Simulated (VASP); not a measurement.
# GaP in VASP: a series of runs

Runs on GaP. Level: PBE. Tasks: single point.

All numbers are computed with VASP 6.6.1; they aren't measurements. Logs are shortened: lines on timing, memory, paths and dates and some standing lists are left out, and cuts for length are marked.

## (1) The cell of the first run

The structure is tetragonal, space group I-4m2 (No. 119). Conventional cell: a = 3.854 Å, b = 3.854 Å, c = 5.287 Å, α = 90.00°, β = 90.00°, γ = 90.00°. Ga (site symmetry -4m2) has 4 P at 2.34 Å within 3.1 Å. Within 3.1 Å of P (site symmetry -4m2) lie 4 Ga at 2.34 Å.

## (2) Single point, PBE (uniaxial x strain -3.0%)

INCAR reads:

```
SYSTEM = GaP
ALGO     = Normal         ! electronic algorithm
EDIFF    = 1E-6           ! SCF threshold, eV
ENCUT    = 520            ! plane-wave cutoff, eV
GGA      = PE             ! functional
ISIF     = 2              ! what is computed and relaxed
ISMEAR   = 0              ! smearing method
LASPH    = .True.         ! aspherical terms in the spheres
LCHARG   = .False.        ! write CHGCAR
LREAL    = .False.        ! projectors in reciprocal space
LWAVE    = .False.        ! write WAVECAR
NBANDS   = 16             ! bands
NELM     = 60             ! most SCF steps
PREC     = Accurate       ! precision mode
SIGMA    = 0.01           ! smearing width, eV
```

KPOINTS reads:

```
k-points
0
Gamma
  4 4 4
  0 0 0
```

POSCAR reads:

```
GaP
1.0
    0.0000000000      2.7253992947      2.7253992947
    2.6436373158      0.0000000000      2.7253992947
    2.6436373158      2.7253992947      0.0000000000
Ga P
1 1
Direct
    0.0000000000      0.0000000000      0.0000000000
    0.2500000000      0.2500000000      0.2500000000
```

Potentials or basis: VASP PAW PBE potentials, release 64 (Ga_d, P).

Launch:

```bash
cat potpaw_PBE.64/Ga_d/POTCAR potpaw_PBE.64/P/POTCAR > POTCAR
mpirun -np 1 vasp_std > vasp.out
```

OUTCAR:

```text
SYSTEM = GaP
   EDIFF = 1E-6
   ENCUT = 520
   GGA = PE
   ISIF = 2
   ISMEAR = 0
   LASPH = .True.
   LREAL = .False.
   NELM = 60
   PREC = Accurate

 ion  position               nearest neighbor table
   1  0.000  0.000  0.000-   2 2.34   2 2.34   2 2.34   2 2.34
   2  0.250  0.250  0.250-   1 2.34   1 2.34   1 2.34   1 2.34

  LATTYP: Found a body centered tetragonal cell.
 ALAT       =     3.8542966454
 C/A-ratio  =     1.3717871555

  Lattice vectors:

 A1 = (  -2.6436373158,   0.0000000000,  -2.7253992947)
 A2 = (  -2.6436373158,   0.0000000000,   2.7253992947)
 A3 = (   2.6436373158,   2.7253992947,   0.0000000000)

Analysis of symmetry for initial positions (statically):
=====================================================================
 Subroutine PRICEL returns:
 Original cell was already a primitive cell.

 Routine SETGRP: Setting up the symmetry group for a
 body centered tetragonal supercell.

 Subroutine GETGRP returns: Found  8 space group operations
 (whereof  8 operations were pure point group operations)
 out of a pool of 16 trial point group operations.

The static configuration has the point symmetry D_2d.

Analysis of symmetry for dynamics (positions and initial velocities):
=====================================================================
 Subroutine PRICEL returns:
 Original cell was already a primitive cell.

 Routine SETGRP: Setting up the symmetry group for a
 body centered tetragonal supercell.

 Subroutine GETGRP returns: Found  8 space group operations
 (whereof  8 operations were pure point group operations)
 out of a pool of 16 trial point group operations.

The dynamic configuration has the point symmetry D_2d.

 Subroutine INISYM returns: Found  8 space group operations
 (whereof  8 operations are pure point group operations),
 and found     1 'primitive' translations

----------------------------------------------------------------------------------------

                                     Primitive cell

  volume of cell :      39.2728

  direct lattice vectors                    reciprocal lattice vectors
     0.000000000  2.725399295  2.725399295    -0.189133357  0.183459356  0.183459356
     2.643637316  0.000000000  2.725399295     0.189133357 -0.183459356  0.183459356
     2.643637316  2.725399295  0.000000000     0.189133357  0.183459356 -0.183459356

  length of vectors
     3.854296645  3.796922382  3.796922382     0.321070238  0.321070238  0.321070238

  position of ions in fractional coordinates (direct lattice)
     0.000000000  0.000000000  0.000000000
     0.250000000  0.250000000  0.250000000

  ion indices of the primitive-cell ions
   primitive index   ion index
                 1           1
                 2           2

----------------------------------------------------------------------------------------

 KPOINTS: k-points

Automatic generation of k-mesh.
 Grid dimensions read from file:
 generate k-points for:    4    4    4

 Generating k-lattice:

  Cartesian coordinates                     Fractional coordinates (reciprocal lattice)
    -0.047283339  0.045864839  0.045864839     0.250000000  0.000000000  0.000000000
     0.047283339 -0.045864839  0.045864839     0.000000000  0.250000000  0.000000000
     0.047283339  0.045864839 -0.045864839     0.000000000  0.000000000  0.250000000

  Length of vectors
     0.080267559  0.080267559  0.080267559

  Shift w.r.t. Gamma in fractional coordinates (k-lattice)
     0.000000000  0.000000000  0.000000000

 Subroutine IBZKPT returns following result:
 ===========================================

 Found     13 irreducible k-points:

 Following reciprocal coordinates:
            Coordinates               Weight
  0.000000  0.000000  0.000000      1.000000
  0.250000 -0.000000 -0.000000      8.000000
  0.500000 -0.000000 -0.000000      4.000000
  0.250000  0.250000  0.000000      4.000000
  0.500000  0.250000 -0.000000     16.000000
 -0.250000  0.250000  0.000000      8.000000
  0.500000  0.500000  0.000000      2.000000
  0.000000  0.250000  0.250000      2.000000
  0.500000  0.250000  0.250000      4.000000
 -0.250000  0.250000  0.250000      8.000000
 -0.250000  0.500000  0.250000      4.000000
  0.500000 -0.250000  0.250000      2.000000
  0.000000  0.500000  0.500000      1.000000
   k-points           NKPTS =     13   k-points in BZ     NKDIM =     13   number of bands    NBANDS=     16
   number of dos      NEDOS =    301   number of ions     NIONS =      2
   total plane-waves  NPLWV =  23520
   dimension x,y,z NGX =    30 NGY =   28 NGZ =   28
   dimension x,y,z NGXF=    60 NGYF=   56 NGZF=   56
   ions per type =               1   1
   NGX,Y,Z   is equivalent  to a cutoff of  12.94, 12.26, 12.26 a.u.
   NGXF,Y,Z  is equivalent  to a cutoff of  25.88, 24.52, 24.52 a.u.
 SYSTEM =  GaP
   PREC   = accura    normal or accurate (medium, high low for compatibility)
   ISTART =      0    job   : 0-new  1-cont  2-samecut
   ICHARG =      2    charge: 1-file 2-atom 10-const
   ISPIN  =      1    spin polarized calculation?
   LNONCOLLINEAR =      F non collinear calculations
   LSORBIT =      F    spin-orbit coupling
   LASPH  =      T    aspherical Exc in radial PAW
   ENCUT  =  520.0 eV  38.22 Ry    6.18 a.u.   7.17  7.06  7.06*2*pi/ulx,y,z
   NELM   =     60;   NELMIN=  2; NELMDL= -5     # of ELM steps
   EDIFF  = 0.1E-05   stopping-criterion for ELM
   LREAL  =      F    real-space projection
   EDIFFG = 0.1E-04   stopping-criterion for IOM
   NSW    =      0    number of steps for IOM
   IBRION =     -1    ionic relax: 0-MD 1-quasi-New 2-CG
   NFREE  =      0    steps in history (QN), initial steepest desc. (CG)
   ISIF   =      2    stress and relaxation
   ISYM   =      2    0-nonsym 1-usesym 2-fastsym
   POTIM  = 0.5000    time-step for ionic-motion
   TEBEG  =    0.0;   TEEND  =   0.0 temperature during run
   PSTRESS=    0.0 pullay stress
   NELECT =      18.0000    total number of electrons
   NUPDOWN=      -1.0000    fix difference up-down
   EMIN   =  10.00;   EMAX   =-10.00  energy-range for DOS
   EFERMI =   0.00;   METHOD = LEGACY
   ISMEAR =     0;   SIGMA  =   0.01  broadening in eV -4-tet -1-fermi 0-gaus
   EFERMI_NEDOS =   21; number of points for ismear=-14 and -15
   IALGO  =     38    algorithm
   IMIX   =      4    mixing-type and parameters
     AMIX     =   0.40;   BMIX     =  1.00
     AMIX_MAG =   1.60;   BMIX_MAG =  1.00
  volume/ion in A,a.u.               =      19.64       132.51
  Fermi-wavevector in a.u.,A,eV,Ry     =   1.262220  2.385249 21.676782  1.593199
  Thomas-Fermi vector in A             =   2.395639
   LORBIT       =      0    0 simple, 1 ext, 2 COOP (PROOUT), +10 PAW based schemes
   GGA     = PE    functional components
   LHFCALC =     F    Hartree Fock is set to
   AEXX    =    0.0000 exact exchange contribution
   IVDW    =     0    specifies the selected vdW correction
   LEPSILON=     F    determine dielectric tensor
   LRPA    =     F    only Hartree local field effects (RPA)
 non-spin polarized calculation
 Gauss-broadening in eV      SIGMA  =   0.01
  energy-cutoff  :      520.00
  volume of cell :       39.27
 maximum number of plane-waves:      1069
 NGX is ok and might be reduce to    30
   NGX = 15   NGY = 15   NGZ = 15

 number of electron      17.9999995 magnetization

 Free energy of the ion-electron system (eV)
  ---------------------------------------------------
  ext. energy  EPLUGINS =         0.00000000
  ---------------------------------------------------
  free energy    TOTEN  =        -8.93816893 eV

  energy without entropy =       -8.93816893  energy(sigma->0) =       -8.93816893

 E-fermi :   5.2318     XC(G=0):  -9.9508

 val. band max:        5.1248585849   @ k =   0.0000   0.0000   0.0000
 cond. band min:       6.4355438190   @ k =   0.0000   0.5000   0.5000
 fundamental gap:      1.3106852341
 Fermi energy:         5.2318294304

 k-point     1 :       0.0000    0.0000    0.0000
  band No.  band energies     occupation
      1      -9.6415      2.00000
      2      -9.6415      2.00000
      3      -9.6320      2.00000
      4      -9.5333      2.00000
      5      -9.5286      2.00000
      6      -7.7172      2.00000
[... 8 lines left out ...]
     15      14.5400      0.00000
     16      15.0815      0.00000

 k-point     2 :       0.2500   -0.0000   -0.0000
  band No.  band energies     occupation
      1      -9.6874      2.00000
      2      -9.6252      2.00000
      3      -9.6192      2.00000
      4      -9.5330      2.00000
      5      -9.5259      2.00000
      6      -6.9085      2.00000
[... 8 lines left out ...]
     15      14.0358      0.00000
     16      15.0579      0.00000

 k-point     3 :       0.5000   -0.0000   -0.0000
  band No.  band energies     occupation
      1      -9.7285      2.00000
      2      -9.6144      2.00000
      3      -9.6085      2.00000
      4      -9.5274      2.00000
      5      -9.5175      2.00000
      6      -5.5440      2.00000
[... 8 lines left out ...]
     15      16.6328      0.00000
     16      16.9239      0.00000

 k-point     4 :       0.2500    0.2500    0.0000
  band No.  band energies     occupation
      1      -9.7136      2.00000
      2      -9.6049      2.00000
      3      -9.5998      2.00000
      4      -9.5471      2.00000
      5      -9.5204      2.00000
      6      -6.6567      2.00000
[... 8 lines left out ...]
     15      15.8536      0.00000
     16      17.8598      0.00000
[... 115 lines left out ...]
 k-point    11 :      -0.2500    0.5000    0.2500
  band No.  band energies     occupation
      1      -9.7450      2.00000
      2      -9.5967      2.00000
      3      -9.5736      2.00000
      4      -9.5505      2.00000
      5      -9.5182      2.00000
      6      -4.4768      2.00000
[... 8 lines left out ...]
     15      17.1946      0.00000
     16      19.1176      0.00000

 k-point    12 :       0.5000   -0.2500    0.2500
  band No.  band energies     occupation
      1      -9.7452      2.00000
      2      -9.5957      2.00000
      3      -9.5732      2.00000
      4      -9.5426      2.00000
      5      -9.5258      2.00000
      6      -4.5280      2.00000
[... 8 lines left out ...]
     15      16.7075      0.00000
     16      18.6004      0.00000

 k-point    13 :       0.0000    0.5000    0.5000
  band No.  band energies     occupation
      1      -9.7660      2.00000
      2      -9.5773      2.00000
      3      -9.5677      2.00000
      4      -9.5677      2.00000
      5      -9.5017      2.00000
      6      -4.5023      2.00000
[... 8 lines left out ...]
     15      17.3827      0.00000
     16      18.1352      0.00000

------------------------ aborting loop because EDIFF is reached ----------------------------------------

  FORCE on cell =-STRESS in cart. coord.  units (eV):
  Direction    XX          YY          ZZ          XY          YZ          ZX
  --------------------------------------------------------------------------------------
  -------------------------------------------------------------------------------------
  Total        1.7440030      1.2271439      1.2271439      0.0000000      0.0000000      0.0000000
  in kB       71.1484852     50.0626608     50.0626608      0.0000000      0.0000000      0.0000000
  external PRESSURE =      57.0912689 kB  Pullay stress =       0.0000000 kB

 VOLUME and BASIS-vectors are now :
 -----------------------------------------------------------------------------
  energy-cutoff  :      520.00
  volume of cell :       39.27
      direct lattice vectors                 reciprocal lattice vectors
     0.000000000  2.725399295  2.725399295    -0.189133357  0.183459356  0.183459356
     2.643637316  0.000000000  2.725399295     0.189133357 -0.183459356  0.183459356
     2.643637316  2.725399295  0.000000000     0.189133357  0.183459356 -0.183459356

 POSITION                                       TOTAL-FORCE (eV/Angst)
 -----------------------------------------------------------------------------------
      0.00000      0.00000      0.00000        -0.000000     -0.000000     -0.000000
      1.32182      1.36270      1.36270         0.000000      0.000000      0.000000
 -----------------------------------------------------------------------------------
    total drift:                                0.000005     -0.000001     -0.000001

  FREE ENERGIE OF THE ION-ELECTRON SYSTEM (eV)
  ---------------------------------------------------
  free  energy   TOTEN  =        -8.9381689323 eV

  energy  without entropy=       -8.9381689323  energy(sigma->0) =       -8.93816893
```

Run time: 5.2 s. Hardware: 1 thread of Intel Xeon 6975P-C (Granite Rapids), shared host; peak memory 0.15 GiB.

What came out:

| Property | Result |
| --- | --- |
| Free energy | -8.9382 eV |
| Pressure | 5.7 GPa |
| Band gap on the k mesh | 1.31 eV, indirect (least direct gap 1.95 eV) |

Caveat: the k points lie up to 0.50 Å⁻¹ apart; the cell differs from its parent crystal (uniaxial x strain -3.0%). A k mesh can miss the band edges.

## (3) Single point, PBE (epitaxial xy strain +1.5%)

INCAR reads:

```
SYSTEM = GaP
ALGO     = Normal         ! electronic algorithm
EDIFF    = 1E-7           ! SCF threshold, eV
ENCUT    = 520            ! plane-wave cutoff, eV
GGA      = PE             ! functional
ISIF     = 2              ! what is computed and relaxed
ISMEAR   = 0              ! smearing method
LASPH    = .True.         ! aspherical terms in the spheres
LCHARG   = .True.         ! write CHGCAR
LELF     = .True.         ! ELF
LREAL    = .False.        ! projectors in reciprocal space
LVHAR    = .True.       
LWAVE    = .False.        ! write WAVECAR
NBANDS   = 16             ! bands
NELM     = 80             ! most SCF steps
PREC     = Accurate       ! precision mode
SIGMA    = 0.01           ! smearing width, eV
```

KPOINTS is that of step 2.

POSCAR reads:

```
GaP
1.0
    0.0000000000      2.7662802841      2.6908860910
    2.7662802841      0.0000000000      2.6908860910
    2.7662802841      2.7662802841      0.0000000000
Ga P
1 1
Direct
    0.0000000000      0.0000000000      0.0000000000
    0.2500000000      0.2500000000      0.2500000000
```

Potentials or basis: VASP PAW PBE potentials, release 64 (Ga_d, P).

Launch:

```bash
cat potpaw_PBE.64/Ga_d/POTCAR potpaw_PBE.64/P/POTCAR > POTCAR
mpirun -np 1 vasp_std > vasp.out
```

Wall time 6.9 s (1 thread of Intel Xeon 6975P-C (Granite Rapids), shared host); peak memory 0.16 GiB.

The run converged. Its results:

* Free energy: -8.9809 eV
* Pressure: 1.4 GPa
* Band gap on the k mesh: 1.45 eV, indirect (least direct gap 1.57 eV)

Stress tensor (GPa, compression positive):
```
0.75 0.00 0.00
0.00 0.75 0.00
0.00 0.00 2.69
```

Levels at points of the mesh, in eV from the valence-band top:
```
           k point  band 5  band 6  band 7  band 8  band 9  band 10  band 11  band 12  band 13  band 14
(0.00, 0.00, 0.00)  -14.57  -12.47   -0.15   -0.15    0.00     1.57     3.73     3.79     3.79     8.62
(0.50, 0.00, 0.00)  -14.57  -10.45   -6.65   -1.31   -1.09     1.49     4.50     4.72     8.15    10.65
(0.50, 0.50, 0.00)  -14.55   -9.49   -6.68   -2.85   -2.85     1.45     1.55    10.34    10.34    11.10
(0.50, 0.00, 0.50)  -14.56   -9.61   -6.85   -2.68   -2.66     1.63     1.81    10.31    10.31    10.85
```

Caveat: the k points lie up to 0.50 Å⁻¹ apart; the cell differs from its parent crystal (epitaxial xy strain +1.5%). A k mesh can miss the band edges.

## (4) Single point, PBE (strain along [111] -1.5%)

INCAR reads:

```
SYSTEM = GaP
PREC = Accurate
ENCUT = 520
EDIFF = 1E-6
ISMEAR = 0
SIGMA = 0.01
LREAL = .FALSE.
LASPH = .TRUE.
NELM = 100
ALGO = Normal
ISIF = 2
LWAVE = .FALSE.
LCHARG = .FALSE.
GGA = PE
NBANDS = 16
```

KPOINTS reads:

```
Automatic mesh
0
G
  4 4 4
  0 0 0
```

POSCAR reads:

```
GaP
1.0
   -0.0272539929      2.6981453017      2.6981453017
    2.6981453017     -0.0272539929      2.6981453017
    2.6981453017      2.6981453017     -0.0272539929
Ga P
1 1
Direct
   -0.0007174785     -0.0007174785     -0.0007174785
    0.2507174785      0.2507174785      0.2507174785
```

Launch:

```bash
cat potpaw_PBE.64/Ga_d/POTCAR potpaw_PBE.64/P/POTCAR > POTCAR
mpirun -np 1 vasp_std > vasp.out
```

Wall time 4.4 s (1 thread of Intel Xeon 6975P-C (Granite Rapids), shared host); peak memory 0.15 GiB.

The run converged. Its results:

```
Free energy            : -8.9601 eV
Pressure               : 4.2 GPa
Largest force          : 0.004 eV/Å
Band gap on the k mesh : 1.47 eV, indirect (least direct gap 1.85 eV)
```

Forces in eV/Å, atoms in the order of the input:
```
Ga  -0.002 -0.002 -0.002
P    0.002  0.002  0.002
```

Stress tensor (GPa, compression positive):
```
4.24 0.69 0.69
0.69 4.24 0.69
0.69 0.69 4.24
```

Levels at points of the mesh, in eV from the valence-band top:
| k point | band 5 | band 6 | band 7 | band 8 | band 9 | band 10 | band 11 | band 12 | band 13 | band 14 |
| --- | --- | --- | --- | --- | --- | --- | --- | --- | --- | --- |
| (0.00, 0.00, 0.00) | -14.60 | -12.69 | -0.12 | -0.12 | 0.00 | 1.85 | 3.72 | 3.72 | 3.91 | 8.78 |
| (0.50, 0.00, 0.00) | -14.59 | -10.59 | -6.83 | -1.23 | -1.16 | 1.67 | 4.60 | 4.67 | 8.24 | 10.89 |
| (0.50, 0.50, 0.00) | -14.58 | -9.64 | -6.93 | -2.89 | -2.76 | 1.49 | 1.74 | 10.56 | 10.63 | 11.28 |
| (0.50, 0.50, 0.50) | -14.59 | -10.50 | -6.78 | -1.30 | -1.30 | 1.47 | 4.53 | 4.53 | 8.14 | 11.01 |

Caveat: the k points lie up to 0.50 Å⁻¹ apart; the cell differs from its parent crystal (strain along [111] -1.5%).

(Continued in part 2 of 2.)
